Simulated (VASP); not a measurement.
# Na (Im-3m) in VASP: notebook, part 2 of 3

VASP 6.6.1.

## Step 3: Single point, PBE (volume scaled by 0.975)

Input file INCAR:

```
SYSTEM = Na
ALGO     = Normal         ! electronic algorithm
EDIFF    = 1E-7           ! SCF threshold, eV
ENCUT    = 520            ! plane-wave cutoff, eV
GGA      = PE             ! functional
ISIF     = 2              ! what is computed and relaxed
ISMEAR   = -1             ! smearing method
LASPH    = .True.         ! aspherical terms in the spheres
LCHARG   = .True.         ! write CHGCAR
LELF     = .True.         ! ELF
LREAL    = .False.        ! projectors in reciprocal space
LVHAR    = .True.       
LWAVE    = .False.        ! write WAVECAR
NBANDS   = 10             ! bands
NELM     = 60             ! most SCF steps
PREC     = Accurate       ! precision mode
SIGMA    = 0.08           ! smearing width, eV
```

Input file KPOINTS:

```
k-points
0
Gamma
  13 13 13
  0 0 0
```

Input file POSCAR:

```
Na
1.0
   -2.0798100732      2.0798100732      2.0798100732
    2.0798100732     -2.0798100732      2.0798100732
    2.0798100732      2.0798100732     -2.0798100732
Na
1
Direct
    0.0000000000      0.0000000000      0.0000000000
```

Potentials or basis: VASP PAW PBE potentials, release 64 (Na_pv).

On the command line:

```
cat potpaw_PBE.64/Na_pv/POTCAR > POTCAR
mpirun -np 1 vasp_std > vasp.out
```

OUTCAR:

```text
SYSTEM = Na
   EDIFF = 1E-7
   ENCUT = 520
   GGA = PE
   ISIF = 2
   ISMEAR = -1
   LASPH = .True.
   LREAL = .False.
   NELM = 60
   PREC = Accurate

 ion  position               nearest neighbor table
   1  0.000  0.000  0.000-

  LATTYP: Found a body centered cubic cell.
 ALAT       =     4.1596201464

  Lattice vectors:

 A1 = (  -2.0798100732,   2.0798100732,   2.0798100732)
 A2 = (   2.0798100732,  -2.0798100732,   2.0798100732)
 A3 = (   2.0798100732,   2.0798100732,  -2.0798100732)

Analysis of symmetry for initial positions (statically):
=====================================================================
 Subroutine PRICEL returns:
 Original cell was already a primitive cell.

 Routine SETGRP: Setting up the symmetry group for a
 body centered cubic supercell.

 Subroutine GETGRP returns: Found 48 space group operations
 (whereof 48 operations were pure point group operations)
 out of a pool of 48 trial point group operations.

The static configuration has the point symmetry O_h .

Analysis of symmetry for dynamics (positions and initial velocities):
=====================================================================
 Subroutine PRICEL returns:
 Original cell was already a primitive cell.

 Routine SETGRP: Setting up the symmetry group for a
 body centered cubic supercell.

 Subroutine GETGRP returns: Found 48 space group operations
 (whereof 48 operations were pure point group operations)
 out of a pool of 48 trial point group operations.

The dynamic configuration has the point symmetry O_h .

 Subroutine INISYM returns: Found 48 space group operations
 (whereof 48 operations are pure point group operations),
 and found     1 'primitive' translations

----------------------------------------------------------------------------------------

                                     Primitive cell

  volume of cell :      35.9858

  direct lattice vectors                    reciprocal lattice vectors
    -2.079810073  2.079810073  2.079810073     0.000000000  0.240406567  0.240406567
     2.079810073 -2.079810073  2.079810073     0.240406567  0.000000000  0.240406567
     2.079810073  2.079810073 -2.079810073     0.240406567  0.240406567  0.000000000

  length of vectors
     3.602336717  3.602336717  3.602336717     0.339986228  0.339986228  0.339986228

  position of ions in fractional coordinates (direct lattice)
     0.000000000  0.000000000  0.000000000

  ion indices of the primitive-cell ions
   primitive index   ion index
                 1           1

----------------------------------------------------------------------------------------

 KPOINTS: k-points

Automatic generation of k-mesh.
 Grid dimensions read from file:
 generate k-points for:   13   13   13

 Generating k-lattice:

  Cartesian coordinates                     Fractional coordinates (reciprocal lattice)
     0.000000000  0.018492813  0.018492813     0.076923077  0.000000000  0.000000000
     0.018492813  0.000000000  0.018492813     0.000000000  0.076923077  0.000000000
     0.018492813  0.018492813  0.000000000     0.000000000  0.000000000  0.076923077

  Length of vectors
     0.026152787  0.026152787  0.026152787

  Shift w.r.t. Gamma in fractional coordinates (k-lattice)
     0.000000000  0.000000000  0.000000000

 Subroutine IBZKPT returns following result:
 ===========================================

 Found     84 irreducible k-points:

 Following reciprocal coordinates:
            Coordinates               Weight
  0.000000  0.000000  0.000000      1.000000
  0.076923  0.000000  0.000000     12.000000
  0.153846  0.000000  0.000000     12.000000
  0.230769  0.000000  0.000000     12.000000
  0.307692  0.000000  0.000000     12.000000
  0.384615  0.000000  0.000000     12.000000
[... 16 lines left out ...]
  0.153846  0.076923  0.076923     24.000000
  0.230769  0.076923  0.076923     24.000000
 [... further k-points ...]
   k-points           NKPTS =     84   k-points in BZ     NKDIM =     84   number of bands    NBANDS=     10
   number of dos      NEDOS =    301   number of ions     NIONS =      1
   total plane-waves  NPLWV =  21952
   dimension x,y,z NGX =    28 NGY =   28 NGZ =   28
   dimension x,y,z NGXF=    56 NGYF=   56 NGZF=   56
   ions per type =               1
   NGX,Y,Z   is equivalent  to a cutoff of  12.92, 12.92, 12.92 a.u.
   NGXF,Y,Z  is equivalent  to a cutoff of  25.84, 25.84, 25.84 a.u.
 SYSTEM =  Na
   PREC   = accura    normal or accurate (medium, high low for compatibility)
   ISTART =      0    job   : 0-new  1-cont  2-samecut
   ICHARG =      2    charge: 1-file 2-atom 10-const
   ISPIN  =      1    spin polarized calculation?
   LNONCOLLINEAR =      F non collinear calculations
   LSORBIT =      F    spin-orbit coupling
   LASPH  =      T    aspherical Exc in radial PAW
   ENCUT  =  520.0 eV  38.22 Ry    6.18 a.u.   6.70  6.70  6.70*2*pi/ulx,y,z
   NELM   =     60;   NELMIN=  2; NELMDL= -5     # of ELM steps
   EDIFF  = 0.1E-06   stopping-criterion for ELM
   LREAL  =      F    real-space projection
   EDIFFG = 0.1E-05   stopping-criterion for IOM
   NSW    =      0    number of steps for IOM
   IBRION =     -1    ionic relax: 0-MD 1-quasi-New 2-CG
   NFREE  =      0    steps in history (QN), initial steepest desc. (CG)
   ISIF   =      2    stress and relaxation
   ISYM   =      2    0-nonsym 1-usesym 2-fastsym
   POTIM  = 0.5000    time-step for ionic-motion
   TEBEG  =    0.0;   TEEND  =   0.0 temperature during run
   PSTRESS=    0.0 pullay stress
   NELECT =       7.0000    total number of electrons
   NUPDOWN=      -1.0000    fix difference up-down
   EMIN   =  10.00;   EMAX   =-10.00  energy-range for DOS
   EFERMI =   0.00;   METHOD = LEGACY
   ISMEAR =    -1;   SIGMA  =   0.08  broadening in eV -4-tet -1-fermi 0-gaus
   EFERMI_NEDOS =   21; number of points for ismear=-14 and -15
   IALGO  =     38    algorithm
   IMIX   =      4    mixing-type and parameters
     AMIX     =   0.40;   BMIX     =  1.00
     AMIX_MAG =   1.60;   BMIX_MAG =  1.00
  volume/ion in A,a.u.               =      35.99       242.84
  Fermi-wavevector in a.u.,A,eV,Ry     =   0.948558  1.792514 12.242006  0.899762
  Thomas-Fermi vector in A             =   2.076758
   LORBIT       =      0    0 simple, 1 ext, 2 COOP (PROOUT), +10 PAW based schemes
   GGA     = PE    functional components
   LHFCALC =     F    Hartree Fock is set to
   AEXX    =    0.0000 exact exchange contribution
   IVDW    =     0    specifies the selected vdW correction
   LEPSILON=     F    determine dielectric tensor
   LRPA    =     F    only Hartree local field effects (RPA)
 non-spin polarized calculation
  energy-cutoff  :      520.00
  volume of cell :       35.99
 maximum number of plane-waves:       981
   NGX = 13   NGY = 13   NGZ = 13

 number of electron       6.9999991 magnetization

 Free energy of the ion-electron system (eV)
  ---------------------------------------------------
  ext. energy  EPLUGINS =         0.00000000
  ---------------------------------------------------
  free energy    TOTEN  =        -1.31477207 eV

  energy without entropy =       -1.30431142  energy(sigma->0) =       -1.30954175

 E-fermi :   0.4406     XC(G=0):  -6.5801

 val. band max:        0.3760121271   @ k =  -0.3077   0.3077   0.3077
 cond. band min:       0.4710060657   @ k =  -0.3846   0.4615   0.0769
 fundamental gap:      0.0949939386
 Fermi energy:         0.4406290705

 k-point     1 :       0.0000    0.0000    0.0000
  band No.  band energies     occupation
      1     -24.4633      2.00000
      2     -24.4633      2.00000
      3     -24.4633      2.00000
      4      -2.9254      2.00000
      5      12.3427      0.00000
      6      12.3427      0.00000
      7      12.3427      0.00000
      8      13.3599      0.00000
      9      13.3599      0.00000
     10      13.9295      0.00000
[... 287 lines left out ...]
 k-point    24 :       0.2308    0.0769    0.0769
  band No.  band energies     occupation
      1     -24.4912      2.00000
      2     -24.4719      2.00000
      3     -24.4652      2.00000
      4      -1.0421      2.00000
      5       5.3603      0.00000
      6       7.5129      0.00000
      7       8.6756      0.00000
      8      12.6606      0.00000
      9      13.3519      0.00000
     10      15.6422      0.00000

 [... further k-points ...]

------------------------ aborting loop because EDIFF is reached ----------------------------------------

  FORCE on cell =-STRESS in cart. coord.  units (eV):
  Direction    XX          YY          ZZ          XY          YZ          ZX
  --------------------------------------------------------------------------------------
  -------------------------------------------------------------------------------------
  Total        0.0513834      0.0513834      0.0513834      0.0000000     -0.0000000     -0.0000000
  in kB        2.2877193      2.2877193      2.2877193      0.0000000     -0.0000000     -0.0000000
  external PRESSURE =       2.2877193 kB  Pullay stress =       0.0000000 kB

 VOLUME and BASIS-vectors are now :
 -----------------------------------------------------------------------------
  energy-cutoff  :      520.00
  volume of cell :       35.99
      direct lattice vectors                 reciprocal lattice vectors
    -2.079810073  2.079810073  2.079810073     0.000000000  0.240406567  0.240406567
     2.079810073 -2.079810073  2.079810073     0.240406567  0.000000000  0.240406567
     2.079810073  2.079810073 -2.079810073     0.240406567  0.240406567  0.000000000

 POSITION                                       TOTAL-FORCE (eV/Angst)
 -----------------------------------------------------------------------------------
      0.00000      0.00000      0.00000        -0.000000      0.000000      0.000000
 -----------------------------------------------------------------------------------
    total drift:                               -0.000000     -0.000000     -0.000000

  FREE ENERGIE OF THE ION-ELECTRON SYSTEM (eV)
  ---------------------------------------------------
  free  energy   TOTEN  =        -1.3147720739 eV

  energy  without entropy=       -1.3043114207  energy(sigma->0) =       -1.30954175
```

It took 8.1 s on 1 thread of Intel Xeon 6975P-C (Granite Rapids), shared host; peak memory 0.16 GiB.

Results:

- Free energy: -1.3148 eV
- Pressure: 0.2 GPa

Caveat: the cell differs from its parent crystal (volume scaled by 0.975).

## Step 4: Single point, PBE

This run uses another cell than the first one, of 36.91 Å³/atom, 1.053 times its volume.

Input file INCAR:

```
ALGO     = Normal         # electronic algorithm
EDIFF    = 1E-7           # SCF threshold, eV
ENCUT    = 520            # plane-wave cutoff, eV
GGA      = PE             # functional
ISIF     = 2              # what is computed and relaxed
ISMEAR   = -1             # smearing method
LASPH    = True           # aspherical terms in the spheres
LCHARG   = False          # write CHGCAR
LREAL    = False          # projectors in reciprocal space
LWAVE    = False          # write WAVECAR
NBANDS   = 10             # bands
NELM     = 100            # most SCF steps
PREC     = Accurate       # precision mode
SIGMA    = 0.08           # smearing width, eV
```

Input file KPOINTS:

```
k-points
0
Gamma
  13 13 13
```

Input file POSCAR:

```
Na
1.0
   -2.0974364227      2.0974364227      2.0974364227
    2.0974364227     -2.0974364227      2.0974364227
    2.0974364227      2.0974364227     -2.0974364227
Na
1
Direct
    0.0000000000      0.0000000000      0.0000000000
```

Potentials or basis: VASP PAW PBE potentials, release 64 (Na_pv).

On the command line:

```
cat potpaw_PBE.64/Na_pv/POTCAR > POTCAR
mpirun -np 1 vasp_std > vasp.out
```

OUTCAR:

```text
EDIFF = 1E-7
   ENCUT = 520
   GGA = PE
   ISIF = 2
   ISMEAR = -1
   LASPH = True
   LREAL = False
   NELM = 100
   PREC = Accurate

 ion  position               nearest neighbor table
   1  0.000  0.000  0.000-

  LATTYP: Found a body centered cubic cell.
 ALAT       =     4.1948728454

  Lattice vectors:

 A1 = (  -2.0974364227,   2.0974364227,   2.0974364227)
 A2 = (   2.0974364227,  -2.0974364227,   2.0974364227)
 A3 = (   2.0974364227,   2.0974364227,  -2.0974364227)

Analysis of symmetry for initial positions (statically):
=====================================================================
 Subroutine PRICEL returns:
 Original cell was already a primitive cell.

 Routine SETGRP: Setting up the symmetry group for a
 body centered cubic supercell.

 Subroutine GETGRP returns: Found 48 space group operations
 (whereof 48 operations were pure point group operations)
 out of a pool of 48 trial point group operations.

The static configuration has the point symmetry O_h .

Analysis of symmetry for dynamics (positions and initial velocities):
[... 161 lines left out ...]
 Fermi energy:         0.3654102254

 k-point     1 :       0.0000    0.0000    0.0000
  band No.  band energies     occupation
      1     -24.5565      2.00000
      2     -24.5565      2.00000
      3     -24.5565      2.00000
      4      -2.9457      2.00000
      5      12.1028      0.00000
      6      12.1028      0.00000
      7      12.1028      0.00000
      8      13.1055      0.00000
      9      13.1055      0.00000
     10      13.6640      0.00000
[... 287 lines left out ...]
 k-point    24 :       0.2308    0.0769    0.0769
  band No.  band energies     occupation
      1     -24.5821      2.00000
      2     -24.5645      2.00000
      3     -24.5583      2.00000
      4      -1.0943      2.00000
      5       5.2133      0.00000
      6       7.3423      0.00000
      7       8.4396      0.00000
      8      12.4058      0.00000
      9      13.0677      0.00000
     10      15.3108      0.00000

 [... further k-points ...]

------------------------ aborting loop because EDIFF is reached ----------------------------------------

  FORCE on cell =-STRESS in cart. coord.  units (eV):
  Direction    XX          YY          ZZ          XY          YZ          ZX
  --------------------------------------------------------------------------------------
  -------------------------------------------------------------------------------------
  Total        0.0046586      0.0046586      0.0046586      0.0000000      0.0000000      0.0000000
  in kB        0.2022288      0.2022288      0.2022288      0.0000000      0.0000000      0.0000000
  external PRESSURE =       0.2022288 kB  Pullay stress =       0.0000000 kB

 VOLUME and BASIS-vectors are now :
 -----------------------------------------------------------------------------
  energy-cutoff  :      520.00
  volume of cell :       36.91
      direct lattice vectors                 reciprocal lattice vectors
    -2.097436423  2.097436423  2.097436423     0.000000000  0.238386248  0.238386248
     2.097436423 -2.097436423  2.097436423     0.238386248  0.000000000  0.238386248
     2.097436423  2.097436423 -2.097436423     0.238386248  0.238386248  0.000000000

 POSITION                                       TOTAL-FORCE (eV/Angst)
 -----------------------------------------------------------------------------------
      0.00000      0.00000      0.00000        -0.000000      0.000000     -0.000000
 -----------------------------------------------------------------------------------
    total drift:                               -0.000000     -0.000000     -0.000000

  FREE ENERGIE OF THE ION-ELECTRON SYSTEM (eV)
  ---------------------------------------------------
  free  energy   TOTEN  =        -1.3155406186 eV

  energy  without entropy=       -1.3049447229  energy(sigma->0) =       -1.31024267
```

OSZICAR:

```text
N       E                     dE             d eps       ncg     rms          rms(c)
DAV:   1     0.269588079766E+02    0.26959E+02   -0.38294E+03  1686   0.590E+02
DAV:   2    -0.737069503633E+00   -0.27696E+02   -0.27516E+02  1720   0.143E+02
DAV:   3    -0.131120349088E+01   -0.57413E+00   -0.57376E+00  2026   0.231E+01
DAV:   4    -0.131614750407E+01   -0.49440E-02   -0.49437E-02  2002   0.211E+00
DAV:   5    -0.131621905562E+01   -0.71552E-04   -0.71551E-04  1972   0.245E-01    0.205E-01
DAV:   6    -0.131582216984E+01    0.39689E-03   -0.48620E-04  1974   0.263E-01    0.138E-01
DAV:   7    -0.131554746214E+01    0.27471E-03   -0.98853E-04  1922   0.314E-01    0.160E-02
DAV:   8    -0.131554046834E+01    0.69938E-05   -0.45057E-05  2050   0.111E-01    0.224E-03
DAV:   9    -0.131554066867E+01   -0.20034E-06   -0.22587E-07  1946   0.472E-03    0.102E-03
DAV:  10    -0.131554061859E+01    0.50080E-07   -0.55900E-08  1858   0.242E-03
   1 F= -.13155406E+01 E0= -.13102427E+01  d E =-.105959E-01
```

stdout:

```text
POSCAR found type information on POSCAR Na
 POSCAR found :  1 types and       1 ions
 scaLAPACK will be used
 LDA part: xc-table for (Slater+PW92), standard interpolation
 POSCAR, INCAR and KPOINTS ok, starting setup
 FFT: planning ... GRIDC
 FFT: planning ... GRID_SOFT
 FFT: planning ... GRID
 WAVECAR not read
 entering main loop
```

Wall time 7.8 s (1 thread of Intel Xeon 6975P-C (Granite Rapids), shared host); peak memory 0.16 GiB.

What came out:

| Quantity | Value |
| --- | --- |
| Free energy | -1.3155 eV |
| Pressure | 0.0 GPa |

(Part 2 of 3 ends here.)
